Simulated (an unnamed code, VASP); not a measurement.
## Ta2C in VASP and in the unnamed code

Contents of INCAR:

```
PREC = Accurate
ENCUT = 600
EDIFF = 1E-6
ISMEAR = 0
SIGMA = 0.1
LREAL = False
LASPH = True
NELM = 100
ALGO = Normal
ISIF = 3
LWAVE = False
LCHARG = False
GGA = PE
IBRION = 2
NSW = 90
EDIFFG = -0.04
```

Contents of KPOINTS:

```
Automatic mesh
0
Gamma
  6 6 4
```

File POSCAR:

```
Ta2C
1.0
    3.7360993608      0.0000000000      0.0000000000
    0.0000000000      3.7360993608      0.0000000000
    0.0000000000      0.0000000000      5.7005463944
Ta C
4 2
Direct
    0.0000000000      0.0000000000      0.0000000000
    0.5000000000      0.5000000000      0.0000000000
    0.0000000000      0.5000000000      0.2700000000
    0.5000000000      0.0000000000      0.7300000000
    0.0000000000      0.5000000000      0.7000000000
    0.5000000000      0.0000000000      0.3000000000
```

Input for the unnamed code:

```yaml
crystal:
  lattice:
    - [3.7360993608, 0.0, 0.0]
    - [0.0, 3.7360993608, 0.0]
    - [0.0, 0.0, 5.7005463944]
  atoms:
    - { symbol: Ta, position: [0.0, 0.0, 0.0] }
    - { symbol: Ta, position: [0.5, 0.5, 0.0] }
    - { symbol: Ta, position: [0.0, 0.5, 0.27] }
    - { symbol: Ta, position: [0.5, 0.0, 0.73] }
    - { symbol: C, position: [0.0, 0.5, 0.7] }
    - { symbol: C, position: [0.5, 0.0, 0.3] }
basis:
  ecutwfc: 420
kpoints:
  mp_grid: { grid: [6, 6, 4] }
hamiltonian:
  xc: pbe
scf:
  occupations: { method: gaussian, width: 0.1 }
  lower_state_search: "off"
output:
  forces: true
  stress: true
  eigenvalues: true
relax:
  adjacent_minimum: "off"
  f_tol: 0.04
  max_steps: 70
  cell: { stress_tol: 0.4 }
```

Alike in both runs: task relaxation of cell and atoms; functional PBE; k mesh 6 × 6 × 4; occupations gaussian, width 0.1 eV; no spin polarisation.

|  | VASP | unnamed code |
| --- | --- | --- |
| version | VASP 6.6.1 | unnamed code |
| potentials or method | VASP PAW PBE potentials, release 64 (Ta_pv, C), cutoff 600 eV | scalar-relativistic, plane waves, PAW |
| valence electrons in the cell | 52 | 60 |

VASP gave:

- gap on the k mesh at the Fermi level, each at its own relaxed structure (eV): none
- relaxed volume (Å³/atom): 13.54
- relaxed cell length with the largest relative difference (Å): 3.532

Which values does the unnamed code return?

gap on the k mesh at the Fermi level, each at its own relaxed structure (eV): none; relaxed volume (Å³/atom): 13.53; relaxed cell length with the largest relative difference (Å): 3.530.

A gap of «none» marks a metal or a gap that the smearing closes. VASP's potentials hold 52 valence electrons a cell and the unnamed code's 60, so a difference there can come from the potentials and not from the codes.

Spin-orbit coupling is off throughout.

Time and hardware:

- unnamed code: 77 s of wall time on 1 thread of an Intel Xeon Platinum 8259CL (Skylake/Cascade Lake), started by `dft run input.yaml --threads 1 --pin off --max-ram 2560MiB --backend cpu --events-out ev --progress --plain --runs-dir out`.

Each time is that of a single run on a host shared with other jobs, which can slow it. The unnamed code's time covers its whole relaxation, of 11 steps. The unnamed code was a development build. These times show the scale of the cost.
